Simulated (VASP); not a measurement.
# CdTe (F-43m) in VASP: single point with r2SCAN

Aim: the single point of CdTe with r2SCAN.

All numbers are computed with VASP 6.6.1; they aren't measurements. Logs are shortened: lines on timing, memory, paths and dates and some standing lists are left out, and cuts for length are marked.

### Step 1. The cell of the first run

It takes space group F-43m (No. 216, cubic). The conventional cell has a = 6.559 Å, b = 6.559 Å, c = 6.559 Å, α = 90.00°, β = 90.00°, γ = 90.00°. Cd (site symmetry -43m) has 4 Te at 2.84 Å within 3.7 Å. Within 3.7 Å of Te (site symmetry -43m) lie 4 Cd at 2.84 Å.

### Step 2. Single point, r2SCAN

The input, POSCAR:

```
CdTe
1.0
    0.0000000000      3.2794793134      3.2794793134
    3.2794793134      0.0000000000      3.2794793134
    3.2794793134      3.2794793134      0.0000000000
Cd Te
1 1
Direct
    0.0000000000      0.0000000000      0.0000000000
    0.2500000000      0.2500000000      0.2500000000
```

The input, INCAR.step1:

```
SYSTEM = CdTe
  PREC = Accurate
  ENCUT = 550
  ISMEAR = 0
  SIGMA = 0.02
  LREAL = .FALSE.
  LASPH = .TRUE.
  NELM = 120
  NBANDS = 16
  GGA = PE
  ALGO = Normal
  EDIFF = 1E-5
  LWAVE = .TRUE.
  LCHARG = .FALSE.
  GGA_COMPAT = .FALSE.
```

The input, INCAR.step2:

```
SYSTEM = CdTe
  PREC = Accurate
  ENCUT = 550
  EDIFF = 1E-6
  ISMEAR = 0
  SIGMA = 0.02
  LREAL = .FALSE.
  LASPH = .TRUE.
  NELM = 120
  ALGO = Normal
  ISIF = 2
  LWAVE = .FALSE.
  LCHARG = .FALSE.
  METAGGA = R2SCAN
  LMIXTAU = .TRUE.
  NBANDS = 16
  ISTART = 1
  GGA_COMPAT = .FALSE.
```

The input, KPOINTS:

```
regular mesh
0
G
  6 6 6
  0 0 0
```

Potentials or basis: VASP PAW PBE potentials, release 64 (Cd, Te).

The run is started by

```
> cat potpaw_PBE.64/Cd/POTCAR potpaw_PBE.64/Te/POTCAR > POTCAR
> cp INCAR.step1 INCAR
> mpirun -np 1 vasp_std > vasp.out
> cp INCAR.step2 INCAR
> mpirun -np 1 vasp_std > vasp.out
```

OUTCAR:

```text
SYSTEM = CdTe
   PREC = Accurate
   ENCUT = 550
   EDIFF = 1E-6
   ISMEAR = 0
   LREAL = .FALSE.
   LASPH = .TRUE.
   NELM = 120
   ISIF = 2
   METAGGA = R2SCAN
   ISTART = 1

 ion  position               nearest neighbor table
   1  0.000  0.000  0.000-   2 2.84   2 2.84   2 2.84   2 2.84
   2  0.250  0.250  0.250-   1 2.84   1 2.84   1 2.84   1 2.84

  LATTYP: Found a face centered cubic cell.
 ALAT       =     6.5589586268

  Lattice vectors:

 A1 = (   0.0000000000,   3.2794793134,   3.2794793134)
 A2 = (   3.2794793134,   0.0000000000,   3.2794793134)
 A3 = (   3.2794793134,   3.2794793134,   0.0000000000)

Analysis of symmetry for initial positions (statically):
=====================================================================
 Subroutine PRICEL returns:
 Original cell was already a primitive cell.

 Routine SETGRP: Setting up the symmetry group for a
 face centered cubic supercell.

 Subroutine GETGRP returns: Found 24 space group operations
 (whereof 24 operations were pure point group operations)
 out of a pool of 48 trial point group operations.

The static configuration has the point symmetry T_d .

Analysis of symmetry for dynamics (positions and initial velocities):
=====================================================================
 Subroutine PRICEL returns:
 Original cell was already a primitive cell.

 Routine SETGRP: Setting up the symmetry group for a
 face centered cubic supercell.

 Subroutine GETGRP returns: Found 24 space group operations
 (whereof 24 operations were pure point group operations)
 out of a pool of 48 trial point group operations.

The dynamic configuration has the point symmetry T_d .

 Subroutine INISYM returns: Found 24 space group operations
 (whereof 24 operations are pure point group operations),
 and found     1 'primitive' translations

----------------------------------------------------------------------------------------

                                     Primitive cell

  volume of cell :      70.5415

  direct lattice vectors                    reciprocal lattice vectors
     0.000000000  3.279479313  3.279479313    -0.152463227  0.152463227  0.152463227
     3.279479313  0.000000000  3.279479313     0.152463227 -0.152463227  0.152463227
     3.279479313  3.279479313  0.000000000     0.152463227  0.152463227 -0.152463227

  length of vectors
     4.637884123  4.637884123  4.637884123     0.264074056  0.264074056  0.264074056

[... 70 lines left out ...]
   NELM   =    120;   NELMIN=  2; NELMDL=  0     # of ELM steps
   EDIFF  = 0.1E-05   stopping-criterion for ELM
   LREAL  =      F    real-space projection
   EDIFFG = 0.1E-04   stopping-criterion for IOM
   NSW    =      0    number of steps for IOM
   IBRION =     -1    ionic relax: 0-MD 1-quasi-New 2-CG
   NFREE  =      0    steps in history (QN), initial steepest desc. (CG)
   ISIF   =      2    stress and relaxation
   ISYM   =      2    0-nonsym 1-usesym 2-fastsym
   POTIM  = 0.5000    time-step for ionic-motion
   TEBEG  =    0.0;   TEEND  =   0.0 temperature during run
   PSTRESS=    0.0 pullay stress
   NELECT =      18.0000    total number of electrons
   NUPDOWN=      -1.0000    fix difference up-down
   EMIN   =  10.00;   EMAX   =-10.00  energy-range for DOS
   EFERMI =   0.00;   METHOD = LEGACY
   ISMEAR =     0;   SIGMA  =   0.02  broadening in eV -4-tet -1-fermi 0-gaus
   EFERMI_NEDOS =   21; number of points for ismear=-14 and -15
   IALGO  =     38    algorithm
   IMIX   =      4    mixing-type and parameters
     AMIX     =   0.40;   BMIX     =  1.00
     AMIX_MAG =   1.60;   BMIX_MAG =  1.00
  volume/ion in A,a.u.               =      35.27       238.02
  Fermi-wavevector in a.u.,A,eV,Ry     =   1.038367  1.962229 14.669876  1.078206
  Thomas-Fermi vector in A             =   2.172848
   LORBIT       =      0    0 simple, 1 ext, 2 COOP (PROOUT), +10 PAW based schemes
   METAGGA = R2SCAN    functional components
   LHFCALC =     F    Hartree Fock is set to
   AEXX    =    0.0000 exact exchange contribution
   IVDW    =     0    specifies the selected vdW correction
   LEPSILON=     F    determine dielectric tensor
   LRPA    =     F    only Hartree local field effects (RPA)
 non-spin polarized calculation
 Gauss-broadening in eV      SIGMA  =   0.02
  energy-cutoff  :      550.00
  volume of cell :       70.54
 maximum number of plane-waves:      2085
   NGX = 17   NGY = 17   NGZ = 17

 number of electron      18.0000006 magnetization

 Free energy of the ion-electron system (eV)
  ---------------------------------------------------
  ext. energy  EPLUGINS =         0.00000000
  ---------------------------------------------------
  free energy    TOTEN  =       -46.64146327 eV

  energy without entropy =      -46.64146327  energy(sigma->0) =      -46.64146327

 E-fermi :   1.8657     XC(G=0):  -8.9373

 val. band max:        1.7813506046   @ k =   0.0000   0.0000   0.0000
 cond. band min:       2.9357992066   @ k =   0.0000   0.0000   0.0000
 fundamental gap:      1.1544486020
 Fermi energy:         1.8657230236

 k-point     1 :       0.0000    0.0000    0.0000
  band No.  band energies     occupation
      1      -9.5386      2.00000
      2      -6.6669      2.00000
      3      -6.6669      2.00000
      4      -6.6669      2.00000
      5      -6.4101      2.00000
      6      -6.4101      2.00000
[... 281 lines left out ...]
      3      -6.5370      2.00000
      4      -6.4547      2.00000
      5      -6.3972      2.00000
      6      -5.8691      2.00000
[... 8 lines left out ...]
     15      13.2699      0.00000
     16      13.6721      0.00000

------------------------ aborting loop because EDIFF is reached ----------------------------------------

  FORCE on cell =-STRESS in cart. coord.  units (eV):
  Direction    XX          YY          ZZ          XY          YZ          ZX
  --------------------------------------------------------------------------------------
  -------------------------------------------------------------------------------------
  Total        0.0312184      0.0312184      0.0312184      0.0000000     -0.0000000      0.0000000
  in kB        0.7090493      0.7090493      0.7090493      0.0000000     -0.0000000      0.0000000
  external PRESSURE =       0.7090493 kB  Pullay stress =       0.0000000 kB

 VOLUME and BASIS-vectors are now :
 -----------------------------------------------------------------------------
  energy-cutoff  :      550.00
  volume of cell :       70.54
      direct lattice vectors                 reciprocal lattice vectors
     0.000000000  3.279479313  3.279479313    -0.152463227  0.152463227  0.152463227
     3.279479313  0.000000000  3.279479313     0.152463227 -0.152463227  0.152463227
     3.279479313  3.279479313  0.000000000     0.152463227  0.152463227 -0.152463227

 POSITION                                       TOTAL-FORCE (eV/Angst)
 -----------------------------------------------------------------------------------
      0.00000      0.00000      0.00000         0.000000      0.000000      0.000000
      1.63974      1.63974      1.63974        -0.000000     -0.000000     -0.000000
 -----------------------------------------------------------------------------------
    total drift:                                0.000000      0.000000      0.000000

  FREE ENERGIE OF THE ION-ELECTRON SYSTEM (eV)
  ---------------------------------------------------
  free  energy   TOTEN  =       -46.6414632747 eV

  energy  without entropy=      -46.6414632747  energy(sigma->0) =      -46.64146327
```

OUTCAR.step1:

```text
SYSTEM = CdTe
   PREC = Accurate
   ENCUT = 550
   ISMEAR = 0
   LREAL = .FALSE.
   LASPH = .TRUE.
[... 514 lines left out ...]
      0.00000      0.00000      0.00000        -0.000000     -0.000000     -0.000000
      1.63974      1.63974      1.63974         0.000000      0.000000      0.000000
 -----------------------------------------------------------------------------------
    total drift:                                0.000000      0.000000      0.000000

  FREE ENERGIE OF THE ION-ELECTRON SYSTEM (eV)
  ---------------------------------------------------
  free  energy   TOTEN  =        -4.7994239734 eV

  energy  without entropy=       -4.7994239734  energy(sigma->0) =       -4.79942397
```

Wall time 75 s (1 thread of Intel Xeon 8481C, shared host); peak memory 0.23 GiB.

Results:

```
Free energy            : -46.6415 eV
Pressure               : 0.1 GPa
Band gap on the k mesh : 1.15 eV
```

Caveat: the PAW data sets were made with another functional, which shifts forces and pressure a little; spin-orbit coupling is left out, which moves the levels of the heavy elements.
